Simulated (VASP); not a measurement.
# Li16H (a cell with a defect) in VASP: single point with PBE+D3(BJ)

Aim: the single point of Li16H (a cell with a defect) with PBE+D3(BJ).

Everything below comes from runs of VASP 6.6.1. Logs are shortened: lines on timing, memory, paths and dates and some standing lists are left out, and cuts for length are marked.

### Step 1. The cell of the first run

The cell holds a defect, 17 atoms: a = 6.980 Å, b = 6.980 Å, c = 6.980 Å, α = 90.00°, β = 90.00°, γ = 90.00°.

### Step 2. Single point, PBE+D3(BJ)

Input file INCAR:

```
SYSTEM = Li16H
  PREC = Accurate
  ENCUT = 520
  EDIFF = 1E-6
  ISMEAR = 0
  SIGMA = 0.1
  LREAL = Auto
  LASPH = .True.
  NELM = 60
  ALGO = Normal
  ISIF = 2
  LWAVE = .False.
  LCHARG = .False.
  GGA = PE
  IVDW = 12
  NBANDS = 38
```

Input file KPOINTS:

```
Automatic mesh
0
Gamma
  4 4 4
  0 0 0
```

Input file POSCAR:

```
Li16H
1.0
    6.9800000000      0.0000000000      0.0000000000
    0.0000000000      6.9800000000      0.0000000000
    0.0000000000      0.0000000000      6.9800000000
Li H
16 1
Direct
    0.0112838109      0.0002143266     -0.0076405444
    0.5052816619      0.0001313754      0.0326237822
   -0.0040393983      0.5001822350     -0.0102181948
    0.0023904011      0.0002180516      0.5086964183
    0.2327902579      0.2618411175      0.2547856734
    0.4953147564      0.5001693410      0.0057335244
    0.5105130372      0.0001339542      0.4710797994
    0.7523780802      0.2424388252      0.2484574499
   -0.0095087393      0.5001792264      0.5133343840
    0.2327494269      0.7384895415      0.2547909742
    0.2652147564      0.2446257880      0.7478550143
    0.5025214900      0.5001706304      0.4960289398
    0.7523202006      0.7579871060      0.2484606017
    0.7406584527      0.2478408309      0.7538846705
    0.2651697708      0.7556432665      0.7478554441
    0.7406777937      0.7524755014      0.7538819484
    0.6541852436      0.0002514327      0.2507319484
```

Potentials or basis: VASP PAW PBE potentials, release 64 (Li_sv, H).

Launch:

```
$ cat potpaw_PBE.64/Li_sv/POTCAR potpaw_PBE.64/H/POTCAR > POTCAR
$ mpirun -np 1 vasp_std > vasp.out
```

OUTCAR:

```text
SYSTEM = Li16H
   PREC = Accurate
   ENCUT = 520
   EDIFF = 1E-6
   ISMEAR = 0
   LREAL = Auto
   LASPH = .True.
   NELM = 60
   ISIF = 2
   GGA = PE
   IVDW = 12
 IVDW          = 12

 ion  position               nearest neighbor table
   1  0.011  0.000  0.992-
   2  0.505  0.000  0.033-
   3  0.996  0.500  0.990-
   4  0.002  0.000  0.509-
   5  0.233  0.262  0.255-
   6  0.495  0.500  0.006-
[... 9 lines left out ...]
  16  0.741  0.752  0.754-
  17  0.654  0.000  0.251-

  LATTYP: Found a simple cubic cell.
 ALAT       =     6.9800000000

  Lattice vectors:

 A1 = (   6.9800000000,   0.0000000000,   0.0000000000)
 A2 = (   0.0000000000,   6.9800000000,   0.0000000000)
 A3 = (   0.0000000000,   0.0000000000,   6.9800000000)

Analysis of symmetry for initial positions (statically):
=====================================================================
 Subroutine PRICEL returns:
 Original cell was already a primitive cell.

 Routine SETGRP: Setting up the symmetry group for a
 simple cubic supercell.

 Subroutine GETGRP returns: Found  1 space group operations
 (whereof  1 operations were pure point group operations)
 out of a pool of 48 trial point group operations.

The static configuration has the point symmetry C_1 .

Analysis of symmetry for dynamics (positions and initial velocities):
=====================================================================
 Subroutine PRICEL returns:
 Original cell was already a primitive cell.

 Routine SETGRP: Setting up the symmetry group for a
 simple cubic supercell.

 Subroutine GETGRP returns: Found  1 space group operations
 (whereof  1 operations were pure point group operations)
 out of a pool of 48 trial point group operations.

The dynamic configuration has the point symmetry C_1 .

 Subroutine INISYM returns: Found  1 space group operations
 (whereof  1 operations are pure point group operations),
 and found     1 'primitive' translations

----------------------------------------------------------------------------------------

                                     Primitive cell

  volume of cell :     340.0684

  direct lattice vectors                    reciprocal lattice vectors
     6.980000000  0.000000000  0.000000000     0.143266476  0.000000000  0.000000000
     0.000000000  6.980000000  0.000000000     0.000000000  0.143266476  0.000000000
     0.000000000  0.000000000  6.980000000     0.000000000  0.000000000  0.143266476

  length of vectors
     6.980000000  6.980000000  6.980000000     0.143266476  0.143266476  0.143266476

  position of ions in fractional coordinates (direct lattice)
     0.011283811  0.000214327  0.992359456
     0.505281662  0.000131375  0.032623782
     0.995960602  0.500182235  0.989781805
     0.002390401  0.000218052  0.508696418
     0.232790258  0.261841117  0.254785673
     0.495314756  0.500169341  0.005733524
[... 9 lines left out ...]
     0.740677794  0.752475501  0.753881948
     0.654185244  0.000251433  0.250731948

  ion indices of the primitive-cell ions
   primitive index   ion index
                 1           1
                 2           2
                 3           3
                 4           4
                 5           5
                 6           6
[... 9 lines left out ...]
                16          16
                17          17

----------------------------------------------------------------------------------------

 KPOINTS: Automatic mesh

Automatic generation of k-mesh.
 Grid dimensions read from file:
 generate k-points for:    4    4    4

 Generating k-lattice:

  Cartesian coordinates                     Fractional coordinates (reciprocal lattice)
     0.035816619  0.000000000  0.000000000     0.250000000  0.000000000  0.000000000
     0.000000000  0.035816619  0.000000000     0.000000000  0.250000000  0.000000000
     0.000000000  0.000000000  0.035816619     0.000000000  0.000000000  0.250000000

  Length of vectors
     0.035816619  0.035816619  0.035816619

  Shift w.r.t. Gamma in fractional coordinates (k-lattice)
     0.000000000  0.000000000  0.000000000

 Subroutine IBZKPT returns following result:
 ===========================================

 Found     36 irreducible k-points:

 Following reciprocal coordinates:
            Coordinates               Weight
  0.000000  0.000000  0.000000      1.000000
  0.250000  0.000000  0.000000      2.000000
  0.000000  0.250000  0.000000      2.000000
  0.000000  0.000000  0.250000      2.000000
  0.500000  0.000000  0.000000      1.000000
  0.000000  0.500000  0.000000      1.000000
[... 16 lines left out ...]
  0.250000  0.250000  0.250000      2.000000
 -0.250000  0.250000  0.250000      2.000000
 [... further k-points ...]
   k-points           NKPTS =     36   k-points in BZ     NKDIM =     36   number of bands    NBANDS=     38
   number of dos      NEDOS =    301   number of ions     NIONS =     17
   total plane-waves  NPLWV = 157464
   dimension x,y,z NGX =    54 NGY =   54 NGZ =   54
   dimension x,y,z NGXF=   108 NGYF=  108 NGZF=  108
   ions per type =              16   1
   NGX,Y,Z   is equivalent  to a cutoff of  12.86, 12.86, 12.86 a.u.
   NGXF,Y,Z  is equivalent  to a cutoff of  25.72, 25.72, 25.72 a.u.
 SYSTEM =  Li16H
   PREC   = accura    normal or accurate (medium, high low for compatibility)
   ISTART =      0    job   : 0-new  1-cont  2-samecut
   ICHARG =      2    charge: 1-file 2-atom 10-const
   ISPIN  =      1    spin polarized calculation?
   LNONCOLLINEAR =      F non collinear calculations
   LSORBIT =      F    spin-orbit coupling
   LASPH  =      T    aspherical Exc in radial PAW
   ENCUT  =  520.0 eV  38.22 Ry    6.18 a.u.  12.98 12.98 12.98*2*pi/ulx,y,z
   NELM   =     60;   NELMIN=  2; NELMDL= -5     # of ELM steps
   EDIFF  = 0.1E-05   stopping-criterion for ELM
   LREAL  =      T    real-space projection
   EDIFFG = 0.1E-04   stopping-criterion for IOM
   NSW    =      0    number of steps for IOM
   IBRION =     -1    ionic relax: 0-MD 1-quasi-New 2-CG
   NFREE  =      0    steps in history (QN), initial steepest desc. (CG)
   ISIF   =      2    stress and relaxation
   ISYM   =      2    0-nonsym 1-usesym 2-fastsym
   POTIM  = 0.5000    time-step for ionic-motion
   TEBEG  =    0.0;   TEEND  =   0.0 temperature during run
   PSTRESS=    0.0 pullay stress
   NELECT =      49.0000    total number of electrons
   NUPDOWN=      -1.0000    fix difference up-down
   EMIN   =  10.00;   EMAX   =-10.00  energy-range for DOS
   EFERMI =   0.00;   METHOD = LEGACY
   ISMEAR =     0;   SIGMA  =   0.10  broadening in eV -4-tet -1-fermi 0-gaus
   EFERMI_NEDOS =   21; number of points for ismear=-14 and -15
   IALGO  =     38    algorithm
   IMIX   =      4    mixing-type and parameters
     AMIX     =   0.40;   BMIX     =  1.00
     AMIX_MAG =   1.60;   BMIX_MAG =  1.00
  volume/ion in A,a.u.               =      20.00       134.99
  Fermi-wavevector in a.u.,A,eV,Ry     =   0.858258  1.621873 10.022155  0.736608
  Thomas-Fermi vector in A             =   1.975436
   LORBIT       =      0    0 simple, 1 ext, 2 COOP (PROOUT), +10 PAW based schemes
   GGA     = PE    functional components
   LHFCALC =     F    Hartree Fock is set to
   AEXX    =    0.0000 exact exchange contribution
   IVDW    =    12    specifies the selected vdW correction
   LEPSILON=     F    determine dielectric tensor
   LRPA    =     F    only Hartree local field effects (RPA)
 non-spin polarized calculation
 Gauss-broadening in eV      SIGMA  =   0.10
  energy-cutoff  :      520.00
  volume of cell :      340.07
 maximum number of plane-waves:      9183
 NGX is ok and might be reduce to    54

 number of electron      48.9999994 magnetization

 Free energy of the ion-electron system (eV)
  ---------------------------------------------------
  ext. energy  EPLUGINS =         0.00000000
  ---------------------------------------------------
  free energy    TOTEN  =       -34.20158572 eV

  energy without entropy =      -34.13817278  energy(sigma->0) =      -34.16987925

 E-fermi :   0.5567     XC(G=0):  -6.9657

 val. band max:        0.5566663091   @ k =   0.0000   0.2500   0.5000
 cond. band min:       0.5584687269   @ k =  -0.2500   0.5000   0.2500
 fundamental gap:      0.0018024179
 Fermi energy:         0.5566957354

 k-point     1 :       0.0000    0.0000    0.0000
  band No.  band energies     occupation
      1     -46.1975      2.00000
      2     -46.1952      2.00000
      3     -46.1027      2.00000
      4     -46.1009      2.00000
      5     -46.0746      2.00000
      6     -46.0722      2.00000
[... 28 lines left out ...]
     35       3.5844      0.00000
     36       3.7845      0.00000

 k-point     2 :       0.2500    0.0000    0.0000
  band No.  band energies     occupation
      1     -46.1975      2.00000
      2     -46.1952      2.00000
      3     -46.1027      2.00000
      4     -46.1009      2.00000
      5     -46.0744      2.00000
      6     -46.0722      2.00000
[... 28 lines left out ...]
     35       3.7637      0.00000
     36       3.7666      0.00000

 k-point     3 :       0.0000    0.2500    0.0000
  band No.  band energies     occupation
      1     -46.1975      2.00000
      2     -46.1952      2.00000
      3     -46.1026      2.00000
      4     -46.1010      2.00000
      5     -46.0743      2.00000
      6     -46.0725      2.00000
[... 28 lines left out ...]
     35       3.7897      0.00000
     36       4.1032      0.00000

 k-point     4 :       0.0000    0.0000    0.2500
  band No.  band energies     occupation
      1     -46.1973      2.00000
      2     -46.1953      2.00000
      3     -46.1027      2.00000
      4     -46.1009      2.00000
      5     -46.0746      2.00000
      6     -46.0722      2.00000
[... 28 lines left out ...]
     35       3.7971      0.00000
     36       3.9621      0.00000

 k-point     5 :       0.5000    0.0000    0.0000
  band No.  band energies     occupation
      1     -46.1974      2.00000
      2     -46.1952      2.00000
      3     -46.1027      2.00000
      4     -46.1009      2.00000
      5     -46.0740      2.00000
      6     -46.0726      2.00000
[... 655 lines left out ...]
 k-point    22 :       0.5000    0.0000    0.5000
  band No.  band energies     occupation
      1     -46.1971      2.00000
      2     -46.1955      2.00000
      3     -46.1027      2.00000
      4     -46.1009      2.00000
      5     -46.0740      2.00000
      6     -46.0726      2.00000
[... 28 lines left out ...]
     35       4.2568      0.00000
     36       4.3100      0.00000

 k-point    23 :       0.2500    0.2500    0.2500
  band No.  band energies     occupation
      1     -46.1973      2.00000
      2     -46.1954      2.00000
      3     -46.1026      2.00000
      4     -46.1010      2.00000
      5     -46.0741      2.00000
      6     -46.0724      2.00000
[... 28 lines left out ...]
     35       3.6869      0.00000
     36       4.1754      0.00000

 k-point    24 :      -0.2500    0.2500    0.2500
  band No.  band energies     occupation
      1     -46.1973      2.00000
      2     -46.1954      2.00000
      3     -46.1026      2.00000
      4     -46.1010      2.00000
      5     -46.0741      2.00000
      6     -46.0724      2.00000
[... 28 lines left out ...]
     35       3.6997      0.00000
     36       4.1611      0.00000

 [... further k-points ...]

 [bands above 36 left out]

------------------------ aborting loop because EDIFF is reached ----------------------------------------

 Edisp (eV)   -2.66125

 E8    (eV) :    -1.1001

  FORCE on cell =-STRESS in cart. coord.  units (eV):
  Direction    XX          YY          ZZ          XY          YZ          ZX
  --------------------------------------------------------------------------------------
  -------------------------------------------------------------------------------------
  Total      -4.20088    -4.00838    -3.99698     0.00029     0.00026    -0.04822
  in kB     -19.79176   -18.88484   -18.83112     0.00136     0.00121    -0.22718
  external pressure =      -19.17 kB  Pullay stress =        0.00 kB

 VOLUME and BASIS-vectors are now :
 -----------------------------------------------------------------------------
  energy-cutoff  :      520.00
  volume of cell :      340.07
      direct lattice vectors                 reciprocal lattice vectors
     6.980000000  0.000000000  0.000000000     0.143266476  0.000000000  0.000000000
     0.000000000  6.980000000  0.000000000     0.000000000  0.143266476  0.000000000
     0.000000000  0.000000000  6.980000000     0.000000000  0.000000000  0.143266476

 POSITION                                       TOTAL-FORCE (eV/Angst)
 -----------------------------------------------------------------------------------
      0.07876      0.00150      6.92667        -0.000262     -0.000632     -0.000883
      3.52687      0.00092      0.22771         0.002572      0.000451      0.001014
      6.95180      3.49127      6.90868        -0.000950      0.000078     -0.002833
      0.01668      0.00152      3.55070         0.014667     -0.000322      0.003888
      1.62488      1.82765      1.77840        -0.000240     -0.001991      0.000234
      3.45730      3.49118      0.04002         0.003820      0.000687     -0.000145
[... 9 lines left out ...]
      5.16993      5.25228      5.26210        -0.000791      0.006513     -0.003542
      4.56621      0.00176      1.75011        -0.009629     -0.001132     -0.003587
 -----------------------------------------------------------------------------------
    total drift:                               -0.003212      0.001954      0.004560

  FREE ENERGIE OF THE ION-ELECTRON SYSTEM (eV)
  ---------------------------------------------------
  free  energy   TOTEN  =       -36.8628349568 eV

  energy  without entropy=      -36.7994220178  energy(sigma->0) =      -36.83112849
```

Run time: 7.5 min. Hardware: 1 thread of Intel Xeon Platinum 8488C (Sapphire Rapids), shared host; peak memory 0.53 GiB.

What came out:

```
Free energy                : -36.8628 eV
Largest force              : 0.015 eV/Å
Band gap on the k mesh     : zero (an odd number of electrons rules out a gap without spin polarisation)
Dispersion energy per atom : -0.157 eV
```

Forces in eV/Å, atoms in the order of the input:
```
Li   0.000 -0.001 -0.001
Li   0.003  0.000  0.001
Li  -0.001  0.000 -0.003
Li   0.015  0.000  0.004
Li   0.000 -0.002  0.000
Li   0.004  0.001  0.000
Li  -0.004  0.001 -0.001
Li  -0.001 -0.006  0.002
Li   0.000  0.000  0.001
Li   0.000  0.001 -0.001
Li  -0.001 -0.001  0.000
Li  -0.002  0.000  0.005
Li  -0.001  0.006  0.003
Li   0.000 -0.005 -0.003
Li   0.000  0.001  0.001
Li  -0.001  0.007 -0.004
H   -0.010 -0.001 -0.004
```

Levels at points of the mesh, in eV from the Fermi level:
| k point | band 20 | band 21 | band 22 | band 23 | band 24 | band 25 | band 26 | band 27 | band 28 | band 29 |
| --- | --- | --- | --- | --- | --- | --- | --- | --- | --- | --- |
| (0.00, 0.00, 0.00) | -1.18 | -1.17 | -1.16 | -1.11 | -0.38 | 0.20 | 0.22 | 0.22 | 0.23 | 0.24 |
| (0.50, 0.00, 0.00) | -0.69 | -0.67 | -0.66 | -0.64 | -0.63 | -0.62 | -0.60 | 0.29 | 0.98 | 1.00 |
| (0.00, 0.50, 0.00) | -0.71 | -0.68 | -0.66 | -0.64 | -0.63 | -0.61 | -0.58 | 0.57 | 0.96 | 1.00 |
| (0.00, 0.00, 0.50) | -0.72 | -0.68 | -0.65 | -0.64 | -0.62 | -0.61 | -0.57 | 0.43 | 0.94 | 1.02 |
| (0.50, 0.50, 0.00) | -2.34 | -1.43 | -0.16 | -0.11 | -0.07 | -0.05 | -0.03 | -0.03 | -0.02 | 1.18 |
| (0.00, 0.50, 0.50) | -2.34 | -1.41 | -0.18 | -0.11 | -0.07 | -0.06 | -0.03 | -0.02 | 0.01 | 1.01 |
| (0.50, 0.00, 0.50) | -2.33 | -1.47 | -0.20 | -0.13 | -0.11 | -0.10 | -0.01 | 0.04 | 0.05 | 1.29 |
| (0.50, 0.50, 0.50) | -1.80 | -1.77 | -1.76 | -1.75 | -1.74 | 0.24 | 2.33 | 2.33 | 2.35 | 2.40 |

Caveat: the cutoff is under 1.25 times the usual one of these potentials, so pressure, stress and relaxed cells hold a basis-set (Pulay) error.
